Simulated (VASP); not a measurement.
# Cd2BiSb2 (I4/mmm) in VASP: notebook

Runs on Cd2BiSb2. Level: PBE. Tasks: single point.

Program: VASP 6.6.1. These are calculated values, not measurements. Logs are shortened: lines on timing, memory, paths and dates and some standing lists are left out, and cuts for length are marked.

### Step 1. The cell of the first run

The structure is tetragonal, space group I4/mmm (No. 139). Conventional cell: a = 4.645 Å, b = 4.645 Å, c = 12.188 Å, α = 90.00°, β = 90.00°, γ = 90.00°. Within 3.9 Å of Cd (site symmetry -4m2) lie 4 Sb at 2.77 Å and 4 Cd at 3.28 Å and 4 Bi at 3.83 Å. Within 3.7 Å of Sb (site symmetry 4mm) lie 4 Cd at 2.77 Å and 1 Sb at 3.07 Å and 4 Bi at 3.63 Å. Bi (site symmetry 4/mmm) has 10 Sb at 3.63 to 4.56 Å and 8 Cd at 3.83 Å and 4 Bi at 4.65 Å within 4.8 Å.

### Step 2. Single point, PBE

File INCAR:

```
ALGO = Normal ; EDIFF = 1E-6
ENCUT = 500 ; GGA = PE
GGA_COMPAT = F ; ISIF = 2
ISMEAR = 0 ; LASPH = T
LCHARG = F ; LREAL = F
LWAVE = F ; NBANDS = 32
NELM = 120 ; PREC = Accurate
SIGMA = 0.1
```

File KPOINTS:

```
k-points
0
Gamma
  6 6 6
```

File POSCAR:

```
Cd2BiSb2
1.0
   -2.3226501109      2.3226501109      6.0940819740
    2.3226501109     -2.3226501109      6.0940819740
    2.3226501109      2.3226501109     -6.0940819740
Cd Sb Bi
2 2 1
Direct
    0.2500000000      0.7500000000      0.5000000000
    0.7500000000      0.2500000000      0.5000000000
    0.6260000000      0.6260000000      0.0000000000
    0.3740000000      0.3740000000      0.0000000000
    0.0000000000      0.0000000000      0.0000000000
```

Potentials or basis: VASP PAW PBE potentials, release 64 (Cd, Sb, Bi_d).

Command:

```bash
> cat potpaw_PBE.64/Cd/POTCAR potpaw_PBE.64/Sb/POTCAR potpaw_PBE.64/Bi_d/POTCAR > POTCAR
> mpirun -np 1 vasp_std > vasp.out
```

OUTCAR:

```text
EDIFF = 1E-6
   ENCUT = 500
   GGA = PE
   ISIF = 2
   ISMEAR = 0
   LASPH = T
   LREAL = F
   NELM = 120
   PREC = Accurate

 ion  position               nearest neighbor table
   1  0.250  0.750  0.500-   4 2.77   3 2.77   4 2.77   3 2.77   2 3.28   2 3.28   2 3.28   2 3.28
                             5 3.83   5 3.83   5 3.83   5 3.83
   2  0.750  0.250  0.500-   4 2.77   3 2.77   4 2.77   3 2.77   1 3.28   1 3.28   1 3.28   1 3.28
                             5 3.83   5 3.83   5 3.83   5 3.83
   3  0.626  0.626  0.000-   1 2.77   2 2.77   1 2.77   2 2.77   4 3.07   5 3.63   5 3.63   5 3.63
                             5 3.63
   4  0.374  0.374  0.000-   1 2.77   2 2.77   1 2.77   2 2.77   3 3.07   5 3.63   5 3.63   5 3.63
                             5 3.63
   5  0.000  0.000  0.000-   3 3.63   3 3.63   3 3.63   4 3.63   3 3.63   4 3.63   4 3.63   4 3.63
                             1 3.83   2 3.83   2 3.83   1 3.83   2 3.83   1 3.83   1 3.83   2 3.83

  LATTYP: Found a body centered tetragonal cell.
 ALAT       =     4.6453002218
 C/A-ratio  =     2.6237623762

  Lattice vectors:

 A1 = (  -2.3226501109,   2.3226501109,   6.0940819740)
 A2 = (   2.3226501109,  -2.3226501109,   6.0940819740)
 A3 = (   2.3226501109,   2.3226501109,  -6.0940819740)

Analysis of symmetry for initial positions (statically):
=====================================================================
 Subroutine PRICEL returns:
 Original cell was already a primitive cell.

 Routine SETGRP: Setting up the symmetry group for a
 body centered tetragonal supercell.

 Subroutine GETGRP returns: Found 16 space group operations
 (whereof 16 operations were pure point group operations)
 out of a pool of 16 trial point group operations.

The static configuration has the point symmetry D_4h.

Analysis of symmetry for dynamics (positions and initial velocities):
=====================================================================
 Subroutine PRICEL returns:
 Original cell was already a primitive cell.

 Routine SETGRP: Setting up the symmetry group for a
 body centered tetragonal supercell.

 Subroutine GETGRP returns: Found 16 space group operations
 (whereof 16 operations were pure point group operations)
 out of a pool of 16 trial point group operations.

The dynamic configuration has the point symmetry D_4h.

 Subroutine INISYM returns: Found 16 space group operations
 (whereof 16 operations are pure point group operations),
 and found     1 'primitive' translations

----------------------------------------------------------------------------------------

                                     Primitive cell

  volume of cell :     131.5031

  direct lattice vectors                    reciprocal lattice vectors
    -2.322650111  2.322650111  6.094081974     0.000000000  0.215271339  0.082046812
     2.322650111 -2.322650111  6.094081974     0.215271339  0.000000000  0.082046812
     2.322650111  2.322650111 -6.094081974     0.215271339  0.215271339  0.000000000

  length of vectors
     6.922950396  6.922950396  6.922950396     0.230376711  0.230376711  0.304439648

  position of ions in fractional coordinates (direct lattice)
     0.250000000  0.750000000  0.500000000
     0.750000000  0.250000000  0.500000000
     0.626000000  0.626000000  0.000000000
     0.374000000  0.374000000  0.000000000
     0.000000000  0.000000000  0.000000000

  ion indices of the primitive-cell ions
   primitive index   ion index
                 1           1
                 2           2
                 3           3
                 4           4
                 5           5

----------------------------------------------------------------------------------------

 KPOINTS: k-points

Automatic generation of k-mesh.
 Grid dimensions read from file:
 generate k-points for:    6    6    6

 Generating k-lattice:

  Cartesian coordinates                     Fractional coordinates (reciprocal lattice)
     0.000000000  0.035878557  0.013674469     0.166666667  0.000000000 -0.000000000
     0.035878557  0.000000000  0.013674469     0.000000000  0.166666667 -0.000000000
     0.035878557  0.035878557  0.000000000     0.000000000  0.000000000  0.166666667

  Length of vectors
     0.038396118  0.038396118  0.050739941

  Shift w.r.t. Gamma in fractional coordinates (k-lattice)
     0.000000000  0.000000000  0.000000000

 Subroutine IBZKPT returns following result:
 ===========================================

 Found     30 irreducible k-points:

 Following reciprocal coordinates:
            Coordinates               Weight
  0.000000  0.000000  0.000000      1.000000
  0.166667  0.000000  0.000000      8.000000
  0.333333  0.000000 -0.000000      8.000000
  0.500000  0.000000 -0.000000      4.000000
  0.166667  0.166667 -0.000000      8.000000
  0.333333  0.166667 -0.000000     16.000000
[... 16 lines left out ...]
 -0.333333 -0.333333  0.166667      8.000000
 -0.166667 -0.333333  0.166667      8.000000
 [... further k-points ...]
   k-points           NKPTS =     30   k-points in BZ     NKDIM =     30   number of bands    NBANDS=     32
   number of dos      NEDOS =    301   number of ions     NIONS =      5
   total plane-waves  NPLWV = 125000
   dimension x,y,z NGX =    50 NGY =   50 NGZ =   50
   dimension x,y,z NGXF=   100 NGYF=  100 NGZF=  100
   ions per type =               2   2   1
   NGX,Y,Z   is equivalent  to a cutoff of  12.01, 12.01, 12.01 a.u.
   NGXF,Y,Z  is equivalent  to a cutoff of  24.01, 24.01, 24.01 a.u.
 SYSTEM =  unknown system
   PREC   = accura    normal or accurate (medium, high low for compatibility)
   ISTART =      0    job   : 0-new  1-cont  2-samecut
   ICHARG =      2    charge: 1-file 2-atom 10-const
   ISPIN  =      1    spin polarized calculation?
   LNONCOLLINEAR =      F non collinear calculations
   LSORBIT =      F    spin-orbit coupling
   LASPH  =      T    aspherical Exc in radial PAW
   ENCUT  =  500.0 eV  36.75 Ry    6.06 a.u.  12.62 12.62 12.62*2*pi/ulx,y,z
   NELM   =    120;   NELMIN=  2; NELMDL= -5     # of ELM steps
   EDIFF  = 0.1E-05   stopping-criterion for ELM
   LREAL  =      F    real-space projection
   EDIFFG = 0.1E-04   stopping-criterion for IOM
   NSW    =      0    number of steps for IOM
   IBRION =     -1    ionic relax: 0-MD 1-quasi-New 2-CG
   NFREE  =      0    steps in history (QN), initial steepest desc. (CG)
   ISIF   =      2    stress and relaxation
   ISYM   =      2    0-nonsym 1-usesym 2-fastsym
   POTIM  = 0.5000    time-step for ionic-motion
   TEBEG  =    0.0;   TEEND  =   0.0 temperature during run
   PSTRESS=    0.0 pullay stress
   NELECT =      49.0000    total number of electrons
   NUPDOWN=      -1.0000    fix difference up-down
   EMIN   =  10.00;   EMAX   =-10.00  energy-range for DOS
   EFERMI =   0.00;   METHOD = LEGACY
   ISMEAR =     0;   SIGMA  =   0.10  broadening in eV -4-tet -1-fermi 0-gaus
   EFERMI_NEDOS =   21; number of points for ismear=-14 and -15
   IALGO  =     38    algorithm
   IMIX   =      4    mixing-type and parameters
     AMIX     =   0.40;   BMIX     =  1.00
     AMIX_MAG =   1.60;   BMIX_MAG =  1.00
  volume/ion in A,a.u.               =      26.30       177.49
  Fermi-wavevector in a.u.,A,eV,Ry     =   1.178044  2.226181 18.882002  1.387788
  Thomas-Fermi vector in A             =   2.314380
   LORBIT       =      0    0 simple, 1 ext, 2 COOP (PROOUT), +10 PAW based schemes
   GGA     = PE    functional components
   LHFCALC =     F    Hartree Fock is set to
   AEXX    =    0.0000 exact exchange contribution
   IVDW    =     0    specifies the selected vdW correction
   LEPSILON=     F    determine dielectric tensor
   LRPA    =     F    only Hartree local field effects (RPA)
 non-spin polarized calculation
 Gauss-broadening in eV      SIGMA  =   0.10
  energy-cutoff  :      500.00
  volume of cell :      131.50
 maximum number of plane-waves:      3361
   NGX = 25   NGY = 25   NGZ = 25

 number of electron      48.9999993 magnetization

 Free energy of the ion-electron system (eV)
  ---------------------------------------------------
  ext. energy  EPLUGINS =         0.00000000
  ---------------------------------------------------
  free energy    TOTEN  =       -11.62114262 eV

  energy without entropy =      -11.59808173  energy(sigma->0) =      -11.60961218

 E-fermi :   6.2231     XC(G=0): -10.2789

 val. band max:        6.2195726627   @ k =  -0.1667   0.1667   0.1667
 cond. band min:       6.3140941584   @ k =   0.5000   0.5000   0.1667
 fundamental gap:      0.0945214956
 Fermi energy:         6.2230548577

 k-point     1 :       0.0000    0.0000    0.0000
  band No.  band energies     occupation
      1     -16.7668      2.00000
      2     -16.7623      2.00000
      3     -16.7622      2.00000
      4     -16.7594      2.00000
      5     -16.7594      2.00000
      6      -6.1065      2.00000
[... 24 lines left out ...]
     31      12.0295      0.00000
     32      12.1941      0.00000

 k-point     2 :       0.1667    0.0000    0.0000
  band No.  band energies     occupation
      1     -16.7657      2.00000
      2     -16.7629      2.00000
      3     -16.7616      2.00000
      4     -16.7599      2.00000
      5     -16.7593      2.00000
      6      -5.9259      2.00000
[... 24 lines left out ...]
     31      11.4817      0.00000
     32      11.7316      0.00000
[... 733 lines left out ...]
     31      10.2982      0.00000
     32      11.0127      0.00000

 k-point    24 :      -0.1667   -0.3333    0.1667
  band No.  band energies     occupation
      1     -16.7657      2.00000
      2     -16.7629      2.00000
      3     -16.7616      2.00000
      4     -16.7599      2.00000
      5     -16.7593      2.00000
      6      -5.7771      2.00000
[... 24 lines left out ...]
     31      10.5314      0.00000
     32      10.8055      0.00000

 [... further k-points ...]

------------------------ aborting loop because EDIFF is reached ----------------------------------------

  FORCE on cell =-STRESS in cart. coord.  units (eV):
  Direction    XX          YY          ZZ          XY          YZ          ZX
  --------------------------------------------------------------------------------------
  -------------------------------------------------------------------------------------
  Total        7.4422667      7.4422667      7.6895973      0.0000000     -0.0000000      0.0000000
  in kB       90.6734090     90.6734090     93.6867797      0.0000000     -0.0000000      0.0000000
  external PRESSURE =      91.6778659 kB  Pullay stress =       0.0000000 kB

 VOLUME and BASIS-vectors are now :
 -----------------------------------------------------------------------------
  energy-cutoff  :      500.00
  volume of cell :      131.50
      direct lattice vectors                 reciprocal lattice vectors
    -2.322650111  2.322650111  6.094081974     0.000000000  0.215271339  0.082046812
     2.322650111 -2.322650111  6.094081974     0.215271339  0.000000000  0.082046812
     2.322650111  2.322650111 -6.094081974     0.215271339  0.215271339  0.000000000

 POSITION                                       TOTAL-FORCE (eV/Angst)
 -----------------------------------------------------------------------------------
      2.32265     -0.00000      3.04704        -0.000000     -0.000000      0.000000
     -0.00000      2.32265      3.04704        -0.000000     -0.000000      0.000000
      0.00000      0.00000      7.62979         0.000000      0.000000     -1.951754
      0.00000      0.00000      4.55837         0.000000      0.000000      1.951754
      0.00000      0.00000      0.00000        -0.000000     -0.000000      0.000000
 -----------------------------------------------------------------------------------
    total drift:                               -0.000000      0.000000      0.000000

  FREE ENERGIE OF THE ION-ELECTRON SYSTEM (eV)
  ---------------------------------------------------
  free  energy   TOTEN  =       -11.6211426166 eV

  energy  without entropy=      -11.5980817349  energy(sigma->0) =      -11.60961218
```

Wall time 1.8 min (1 thread of Intel Xeon 6975P-C (Granite Rapids), shared host); peak memory 0.41 GiB.

What came out:

* Free energy: -11.6211 eV
* Pressure: 9.2 GPa
* Largest force: 1.952 eV/Å
* Band gap on the k mesh: zero (an odd number of electrons rules out a gap without spin polarisation)

Forces on the atoms (eV/Å):
```
Cd   0.000  0.000  0.000
Cd   0.000  0.000  0.000
Sb   0.000  0.000 -1.952
Sb   0.000  0.000  1.952
Bi   0.000  0.000  0.000
```

Stress tensor (GPa, compression positive):
```
9.07 0.00 0.00
0.00 9.07 0.00
0.00 0.00 9.37
```

Caveat: the cell stands under pressure; spin-orbit coupling is left out, which moves the levels of the heavy elements; forces of over 1 eV/Å act on the atoms, so gaps and moduli don't describe the material at rest.

### Step 3. Single point, PBE

This run uses another cell than the first one, of 28.41 Å³/atom.

File INCAR:

```
SYSTEM = Cd2BiSb2
PREC = Accurate ; ENCUT = 500
EDIFF = 1E-6 ; ISMEAR = 0
SIGMA = 0.1 ; LREAL = .False.
LASPH = .True. ; NELM = 120
ALGO = Normal ; ISIF = 2
LWAVE = .False. ; LCHARG = .False.
GGA = PE ; NBANDS = 32
GGA_COMPAT = .False.
```

File KPOINTS:

```
Automatic mesh
0
Gamma
  6 6 6
  0 0 0
```

File POSCAR:

```
Cd2BiSb2
1.0
   -2.1368821906      2.1368821906      7.7784777085
    2.1368821906     -2.1368821906      7.7784777085
    2.1368821906      2.1368821906     -7.7784777085
Cd Sb Bi
2 2 1
Direct
    0.2500000000      0.7500000000      0.5000000000
    0.7500000000      0.2500000000      0.5000000000
    0.6057103748      0.6057103748      0.0000000000
    0.3942896252      0.3942896252      0.0000000000
    0.0000000000      0.0000000000      0.0000000000
```

Potentials or basis: VASP PAW PBE potentials, release 64 (Cd, Sb, Bi_d).

Command:

```bash
> cat potpaw_PBE.64/Cd/POTCAR potpaw_PBE.64/Sb/POTCAR potpaw_PBE.64/Bi_d/POTCAR > POTCAR
> mpirun -np 1 vasp_std > vasp.out
```

It took 3.6 min on 1 thread of Intel Xeon 6975P-C (Granite Rapids), shared host; peak memory 0.6 GiB.

The run converged. Its results:

- Free energy: -12.9591 eV
- Pressure: 0.1 GPa
- Largest force: 0.032 eV/Å
- Band gap on the k mesh: zero (an odd number of electrons rules out a gap without spin polarisation)

Forces on the atoms (eV/Å):
```
Cd   0.000  0.000  0.000
Cd   0.000  0.000  0.000
Sb   0.000  0.000 -0.032
Sb   0.000  0.000  0.032
Bi   0.000  0.000  0.000
```

Stress tensor (GPa, compression positive):
```
0.07 0.00 0.00
0.00 0.07 0.00
0.00 0.00 0.29
```

Levels at points of the mesh, in eV from the Fermi level:
| k point | band 22 | band 23 | band 24 | band 25 | band 26 | band 27 |
| --- | --- | --- | --- | --- | --- | --- |
| (0.00, 0.00, 0.00) | -0.94 | -0.71 | -0.71 | 0.55 | 0.98 | 2.07 |
| (0.50, 0.00, 0.00) | -0.94 | -0.70 | -0.29 | 0.27 | 0.52 | 1.08 |
| (0.50, 0.50, 0.00) | -3.18 | -2.31 | -1.86 | -1.65 | -0.48 | 0.86 |
| (0.50, 0.50, 0.50) | -2.22 | -0.28 | 0.49 | 0.49 | 1.29 | 1.29 |

Caveat: spin-orbit coupling is left out, which moves the levels of the heavy elements.

The gap in the log of VASP goes by the Fermi energy; the results here count the filled bands.